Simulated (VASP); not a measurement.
A run of VASP 6.6.1 is set up as follows.

Contents of INCAR:

```
PREC     = Accurate       # precision mode
ENCUT    = 600            # plane-wave cutoff, eV
EDIFF    = 1E-7           # SCF threshold, eV
ISMEAR   = 0              # smearing method
SIGMA    = 0.2            # smearing width, eV
LREAL    = False          # projectors in reciprocal space
LASPH    = True           # aspherical terms in the spheres
NELM     = 200            # most SCF steps
ALGO     = Normal         # electronic algorithm
ISIF     = 3              # what is computed and relaxed
LWAVE    = False          # write WAVECAR
LCHARG   = False          # write CHGCAR
GGA      = PE             # functional
IBRION   = 2              # ionic algorithm
NSW      = 36             # ionic steps
EDIFFG   = -0.08          # ionic threshold
GGA_COMPAT= False        
NELMIN   = 4            
LMAXMIX  = 6              # l up to which the mixer works
```

The input KPOINTS:

```
regular mesh
0
Gamma
  4 4 4
```

POSCAR

```
LaNbF3
1.0
    4.1751387400      0.0000000000      0.0000000000
    0.0000000000      4.1751387400      0.0000000000
    0.0000000000      0.0000000000      4.1751387400
La Nb F
1 1 3
Direct
    0.5000000000      0.5000000000      0.5000000000
    0.0000000000      0.0000000000      0.0000000000
    0.0000000000      0.5000000000      0.0000000000
    0.0000000000      0.0000000000      0.5000000000
    0.5000000000      0.0000000000      0.0000000000
```

Potentials or basis: VASP PAW PBE potentials, release 64 (La, Nb_sv, F).

Command:

```sh
$ cat potpaw_PBE.64/La/POTCAR potpaw_PBE.64/Nb_sv/POTCAR potpaw_PBE.64/F/POTCAR > POTCAR
$ mpirun -np 1 vasp_std > vasp.out
```

(1) Estimate the relaxed volume.

(2) What does it give for the relaxed cell?

(3) Estimate the band gap on the k mesh.

## Answers

(1) 16.42 Å³/atom.

(2) a = 4.346 Å, b = 4.346 Å, c = 4.346 Å, α = 90.00°, β = 90.00°, γ = 90.00°.

(3) zero (an odd number of electrons rules out a gap without spin polarisation).

Caveat: the k points lie up to 0.36 Å⁻¹ apart in the final cell, too coarse for converged energies and pressures of a metal; spin-orbit coupling is left out, which moves the levels of the heavy elements; an odd number of electrons without spin polarisation forces a metal; a magnetic or distorted state may lie lower.

The PBE cell relaxation behind this (5 atoms in its input) needed 3.2 min of wall time on one MPI rank of Intel Xeon 8481C. The host was shared with other jobs, which can slow a run.
